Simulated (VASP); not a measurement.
# MgO2 (I4/mcm) in VASP: notebook

The runs below take MgO2 through single point, with PBE, r2SCAN.

Program: VASP 6.6.1. These are calculated values, not measurements. Logs are shortened: lines on timing, memory, paths and dates and some standing lists are left out, and cuts for length are marked.

### Step 1. The cell of the first run

It takes space group I4/mcm (No. 140, tetragonal). The conventional cell has a = 4.386 Å, b = 4.386 Å, c = 5.409 Å, α = 90.00°, β = 90.00°, γ = 90.00°. Mg (site symmetry 422) has 8 O at 2.21 Å and 2 Mg at 2.70 Å within 2.9 Å. Within 2.0 Å of O (site symmetry m2m) lie 1 O at 1.48 Å.

### Step 2. Single point, PBE (8.67 Å³/atom)

INCAR

```
SYSTEM = MgO2
ALGO     = Normal         ! electronic algorithm
EDIFF    = 1E-6           ! SCF threshold, eV
ENCUT    = 600            ! plane-wave cutoff, eV
GGA      = PE             ! functional
GGA_COMPAT= .False.      
ISIF     = 2              ! what is computed and relaxed
ISMEAR   = 0              ! smearing method
LASPH    = .True.         ! aspherical terms in the spheres
LCHARG   = .True.         ! write CHGCAR
LELF     = .True.         ! ELF
LREAL    = .False.        ! projectors in reciprocal space
LVHAR    = .True.       
LWAVE    = .False.        ! write WAVECAR
NBANDS   = 23             ! bands
NELM     = 120            ! most SCF steps
PREC     = Accurate       ! precision mode
SIGMA    = 0.01           ! smearing width, eV
```

KPOINTS

```
k-points
0
Gamma
  6 6 6
  0 0 0
```

POSCAR

```
MgO2
1.0
   -2.1929512366      2.1929512366      2.7043020023
    2.1929512366     -2.1929512366      2.7043020023
    2.1929512366      2.1929512366     -2.7043020023
Mg O
2 4
Direct
    0.2500000000      0.2500000000      0.0000000000
    0.7500000000      0.7500000000      0.0000000000
    0.1196699272      0.6196699272      0.7393398543
    0.6196699272      0.8803300728      0.5000000000
    0.8803300728      0.3803300728      0.2606601457
    0.3803300728      0.1196699272      0.5000000000
```

Potentials or basis: VASP PAW PBE potentials, release 64 (Mg, O).

Started as:

```console
$ cat potpaw_PBE.64/Mg/POTCAR potpaw_PBE.64/O/POTCAR > POTCAR
$ mpirun -np 1 vasp_std > vasp.out
```

OUTCAR:

```text
SYSTEM = MgO2
   EDIFF = 1E-6
   ENCUT = 600
   GGA = PE
   ISIF = 2
   ISMEAR = 0
   LASPH = .True.
   LREAL = .False.
   NELM = 120
   PREC = Accurate

 ion  position               nearest neighbor table
   1  0.250  0.250  0.000-   5 2.21   3 2.21   6 2.21   6 2.21   4 2.21   4 2.21   3 2.21   5 2.21
                             2 2.70   2 2.70   2 3.10   2 3.10   2 3.10   2 3.10
   2  0.750  0.750  0.000-   5 2.21   3 2.21   4 2.21   4 2.21   6 2.21   6 2.21   5 2.21   3 2.21
                             1 2.70   1 2.70   1 3.10   1 3.10   1 3.10   1 3.10
   3  0.120  0.620  0.739-   5 1.48   1 2.21   2 2.21   2 2.21   1 2.21
   4  0.620  0.880  0.500-   6 1.48   2 2.21   2 2.21   1 2.21   1 2.21
   5  0.880  0.380  0.261-   3 1.48   2 2.21   1 2.21   2 2.21   1 2.21
   6  0.380  0.120  0.500-   4 1.48   1 2.21   1 2.21   2 2.21   2 2.21

  LATTYP: Found a body centered tetragonal cell.
 ALAT       =     4.3859024732
 C/A-ratio  =     1.2331792687

  Lattice vectors:

 A1 = (  -2.1929512366,   2.1929512366,   2.7043020023)
 A2 = (   2.1929512366,  -2.1929512366,   2.7043020023)
 A3 = (   2.1929512366,   2.1929512366,  -2.7043020023)

Analysis of symmetry for initial positions (statically):
=====================================================================
 Subroutine PRICEL returns:
 Original cell was already a primitive cell.

 Routine SETGRP: Setting up the symmetry group for a
 body centered tetragonal supercell.

 Subroutine GETGRP returns: Found 16 space group operations
 (whereof  8 operations were pure point group operations)
 out of a pool of 16 trial point group operations.

The static configuration has the point symmetry C_4h.
 The point group associated with its full space group is D_4h.

Analysis of symmetry for dynamics (positions and initial velocities):
=====================================================================
 Subroutine PRICEL returns:
 Original cell was already a primitive cell.

 Routine SETGRP: Setting up the symmetry group for a
 body centered tetragonal supercell.

 Subroutine GETGRP returns: Found 16 space group operations
 (whereof  8 operations were pure point group operations)
 out of a pool of 16 trial point group operations.

The dynamic configuration has the point symmetry C_4h.
 The point group associated with its full space group is D_4h.

 Subroutine INISYM returns: Found 16 space group operations
 (whereof  8 operations are pure point group operations),
 and found     1 'primitive' translations

----------------------------------------------------------------------------------------

                                     Primitive cell

  volume of cell :      52.0203

  direct lattice vectors                    reciprocal lattice vectors
    -2.192951237  2.192951237  2.704302002     0.000000000  0.228003246  0.184890593
     2.192951237 -2.192951237  2.704302002     0.228003246  0.000000000  0.184890593
     2.192951237  2.192951237 -2.704302002     0.228003246  0.228003246  0.000000000

  length of vectors
     4.114768471  4.114768471  4.114768471     0.293547290  0.293547290  0.322445283

  position of ions in fractional coordinates (direct lattice)
     0.250000000  0.250000000  0.000000000
     0.750000000  0.750000000  0.000000000
     0.119669927  0.619669927  0.739339854
     0.619669927  0.880330073  0.500000000
     0.880330073  0.380330073  0.260660146
     0.380330073  0.119669927  0.500000000

  ion indices of the primitive-cell ions
   primitive index   ion index
                 1           1
                 2           2
                 3           3
                 4           4
                 5           5
                 6           6

----------------------------------------------------------------------------------------

 KPOINTS: k-points

Automatic generation of k-mesh.
 Grid dimensions read from file:
 generate k-points for:    6    6    6

 Generating k-lattice:

  Cartesian coordinates                     Fractional coordinates (reciprocal lattice)
     0.000000000  0.038000541  0.030815099     0.166666667  0.000000000  0.000000000
     0.038000541  0.000000000  0.030815099     0.000000000  0.166666667  0.000000000
     0.038000541  0.038000541  0.000000000     0.000000000  0.000000000  0.166666667

  Length of vectors
     0.048924548  0.048924548  0.053740880

  Shift w.r.t. Gamma in fractional coordinates (k-lattice)
     0.000000000  0.000000000  0.000000000

 Subroutine IBZKPT returns following result:
 ===========================================

 Found     30 irreducible k-points:

 Following reciprocal coordinates:
            Coordinates               Weight
  0.000000  0.000000  0.000000      1.000000
  0.166667 -0.000000  0.000000      8.000000
  0.333333 -0.000000  0.000000      8.000000
  0.500000  0.000000  0.000000      4.000000
  0.166667  0.166667  0.000000      8.000000
  0.333333  0.166667  0.000000     16.000000
[... 16 lines left out ...]
 -0.333333 -0.333333  0.166667      8.000000
 -0.166667 -0.333333  0.166667      8.000000
 [... further k-points ...]
   k-points           NKPTS =     30   k-points in BZ     NKDIM =     30   number of bands    NBANDS=     23
   number of dos      NEDOS =    301   number of ions     NIONS =      6
   total plane-waves  NPLWV =  46656
   dimension x,y,z NGX =    36 NGY =   36 NGZ =   36
   dimension x,y,z NGXF=    72 NGYF=   72 NGZF=   72
   ions per type =               2   4
   NGX,Y,Z   is equivalent  to a cutoff of  14.54, 14.54, 14.54 a.u.
   NGXF,Y,Z  is equivalent  to a cutoff of  29.09, 29.09, 29.09 a.u.
 SYSTEM =  MgO2
   PREC   = accura    normal or accurate (medium, high low for compatibility)
   ISTART =      0    job   : 0-new  1-cont  2-samecut
   ICHARG =      2    charge: 1-file 2-atom 10-const
   ISPIN  =      1    spin polarized calculation?
   LNONCOLLINEAR =      F non collinear calculations
   LSORBIT =      F    spin-orbit coupling
   LASPH  =      T    aspherical Exc in radial PAW
   ENCUT  =  600.0 eV  44.10 Ry    6.64 a.u.   8.22  8.22  8.22*2*pi/ulx,y,z
   NELM   =    120;   NELMIN=  2; NELMDL= -5     # of ELM steps
   EDIFF  = 0.1E-05   stopping-criterion for ELM
   LREAL  =      F    real-space projection
   EDIFFG = 0.1E-04   stopping-criterion for IOM
   NSW    =      0    number of steps for IOM
   IBRION =     -1    ionic relax: 0-MD 1-quasi-New 2-CG
   NFREE  =      0    steps in history (QN), initial steepest desc. (CG)
   ISIF   =      2    stress and relaxation
   ISYM   =      2    0-nonsym 1-usesym 2-fastsym
   POTIM  = 0.5000    time-step for ionic-motion
   TEBEG  =    0.0;   TEEND  =   0.0 temperature during run
   PSTRESS=    0.0 pullay stress
   NELECT =      28.0000    total number of electrons
   NUPDOWN=      -1.0000    fix difference up-down
   EMIN   =  10.00;   EMAX   =-10.00  energy-range for DOS
   EFERMI =   0.00;   METHOD = LEGACY
   ISMEAR =     0;   SIGMA  =   0.01  broadening in eV -4-tet -1-fermi 0-gaus
   EFERMI_NEDOS =   21; number of points for ismear=-14 and -15
   IALGO  =     38    algorithm
   IMIX   =      4    mixing-type and parameters
     AMIX     =   0.40;   BMIX     =  1.00
     AMIX_MAG =   1.60;   BMIX_MAG =  1.00
  volume/ion in A,a.u.               =       8.67        58.51
  Fermi-wavevector in a.u.,A,eV,Ry     =   1.331690  2.516529 24.128547  1.773398
  Thomas-Fermi vector in A             =   2.460682
   LORBIT       =      0    0 simple, 1 ext, 2 COOP (PROOUT), +10 PAW based schemes
   GGA     = PE    functional components
   LHFCALC =     F    Hartree Fock is set to
   AEXX    =    0.0000 exact exchange contribution
   IVDW    =     0    specifies the selected vdW correction
   LEPSILON=     F    determine dielectric tensor
   LRPA    =     F    only Hartree local field effects (RPA)
 non-spin polarized calculation
 Gauss-broadening in eV      SIGMA  =   0.01
  energy-cutoff  :      600.00
  volume of cell :       52.02
 maximum number of plane-waves:      1762
 NGX is ok and might be reduce to    36
   NGX = 17   NGY = 17   NGZ = 17

 number of electron      27.9999991 magnetization

 Free energy of the ion-electron system (eV)
  ---------------------------------------------------
  ext. energy  EPLUGINS =         0.00000000
  ---------------------------------------------------
  free energy    TOTEN  =       -31.77931631 eV

  energy without entropy =      -31.77931631  energy(sigma->0) =      -31.77931631

 E-fermi :   5.1854     XC(G=0): -11.3357

 val. band max:        5.1200188666   @ k =   0.5000   0.5000   0.5000
 cond. band min:       8.0254251824   @ k =  -0.1667   0.3333   0.1667
 fundamental gap:      2.9054063157
 Fermi energy:         5.1854416825

 k-point     1 :       0.0000    0.0000    0.0000
  band No.  band energies     occupation
      1     -17.6796      2.00000
      2     -15.8858      2.00000
      3     -10.6197      2.00000
      4     -10.6197      2.00000
      5      -2.3173      2.00000
      6      -1.9131      2.00000
[... 15 lines left out ...]
     22      17.6696      0.00000
     23      17.9362      0.00000

 k-point     2 :       0.1667   -0.0000    0.0000
  band No.  band energies     occupation
      1     -17.5565      2.00000
      2     -16.0037      2.00000
      3     -10.6512      2.00000
      4     -10.6469      2.00000
      5      -2.6088      2.00000
      6      -2.2429      2.00000
[... 15 lines left out ...]
     22      17.4215      0.00000
     23      17.7922      0.00000

 k-point     3 :       0.3333   -0.0000    0.0000
  band No.  band energies     occupation
      1     -17.2220      2.00000
      2     -16.3260      2.00000
      3     -10.7134      2.00000
      4     -10.7065      2.00000
      5      -2.9622      2.00000
      6      -2.7250      2.00000
[... 15 lines left out ...]
     22      16.8870      0.00000
     23      18.1765      0.00000
[... 495 lines left out ...]
 k-point    23 :      -0.3333   -0.3333    0.1667
  band No.  band energies     occupation
      1     -17.0588      2.00000
      2     -16.3840      2.00000
      3     -10.9354      2.00000
      4     -10.7493      2.00000
      5      -2.7669      2.00000
      6      -2.0583      2.00000
[... 15 lines left out ...]
     22      16.3322      0.00000
     23      18.4933      0.00000

 k-point    24 :      -0.1667   -0.3333    0.1667
  band No.  band energies     occupation
      1     -17.2890      2.00000
      2     -16.1995      2.00000
      3     -10.7723      2.00000
      4     -10.7686      2.00000
      5      -2.5206      2.00000
      6      -2.1331      2.00000
[... 15 lines left out ...]
     22      16.6614      0.00000
     23      18.3956      0.00000

 [... further k-points ...]
[... 5 lines left out ...]
  --------------------------------------------------------------------------------------
  -------------------------------------------------------------------------------------
  Total        1.6808161      1.6808161      0.7881608      0.0000000     -0.0000000      0.0000000
  in kB       51.7675544     51.7675544     24.2746097      0.0000000     -0.0000000      0.0000000
  external PRESSURE =      42.6032395 kB  Pullay stress =       0.0000000 kB

 VOLUME and BASIS-vectors are now :
 -----------------------------------------------------------------------------
  energy-cutoff  :      600.00
  volume of cell :       52.02
      direct lattice vectors                 reciprocal lattice vectors
    -2.192951237  2.192951237  2.704302002     0.000000000  0.228003246  0.184890593
     2.192951237 -2.192951237  2.704302002     0.228003246  0.000000000  0.184890593
     2.192951237  2.192951237 -2.704302002     0.228003246  0.228003246  0.000000000

 POSITION                                       TOTAL-FORCE (eV/Angst)
 -----------------------------------------------------------------------------------
      0.00000      0.00000      1.35215        -0.000000      0.000000      0.000000
      0.00000      0.00000      4.05645         0.000000      0.000000      0.000000
      2.71781      0.52486      0.00000         0.241971      0.241971     -0.000000
      1.66809      0.52486      2.70430        -0.241971      0.241971     -0.000000
     -0.52486      1.66809      2.70430        -0.241971     -0.241971      0.000000
      0.52486      1.66809      0.00000         0.241971     -0.241971     -0.000000
 -----------------------------------------------------------------------------------
    total drift:                                0.000000      0.000000     -0.000000

  FREE ENERGIE OF THE ION-ELECTRON SYSTEM (eV)
  ---------------------------------------------------
  free  energy   TOTEN  =       -31.7793163118 eV

  energy  without entropy=      -31.7793163118  energy(sigma->0) =      -31.77931631
```

Run time: 67 s. Hardware: 1 thread of Intel Xeon (Emerald Rapids), shared host; peak memory 0.21 GiB.

What came out:

```
Free energy            : -31.7793 eV
Pressure               : 4.3 GPa
Largest force          : 0.342 eV/Å
Band gap on the k mesh : 2.91 eV (least direct gap 3.70 eV)
```

Forces in eV/Å, atoms in the order of the input:
```
Mg   0.000  0.000  0.000
Mg   0.000  0.000  0.000
O    0.242  0.242  0.000
O   -0.242  0.242  0.000
O   -0.242 -0.242  0.000
O    0.242 -0.242  0.000
```

Stress tensor (GPa, compression positive):
```
5.18 0.00 0.00
0.00 5.18 0.00
0.00 0.00 2.43
```

Levels at points of the mesh, in eV from the valence-band top:
| k point | band 11 | band 12 | band 13 | band 14 | band 15 | band 16 | band 17 | band 18 |
| --- | --- | --- | --- | --- | --- | --- | --- | --- |
| (0.00, 0.00, 0.00) | -4.12 | -2.70 | -2.70 | -0.27 | 4.20 | 4.20 | 4.73 | 9.65 |
| (0.50, 0.00, 0.00) | -2.04 | -2.04 | -1.77 | -1.77 | 3.12 | 3.12 | 7.85 | 7.85 |
| (0.50, 0.50, 0.00) | -3.23 | -1.95 | -1.67 | -1.23 | 3.70 | 4.10 | 7.58 | 7.70 |
| (0.50, 0.50, 0.50) | -3.56 | -1.25 | -1.25 | 0.00 | 3.93 | 3.93 | 8.99 | 9.48 |

Caveat: the cell stands under pressure.

(Continued in part 2 of 2.)
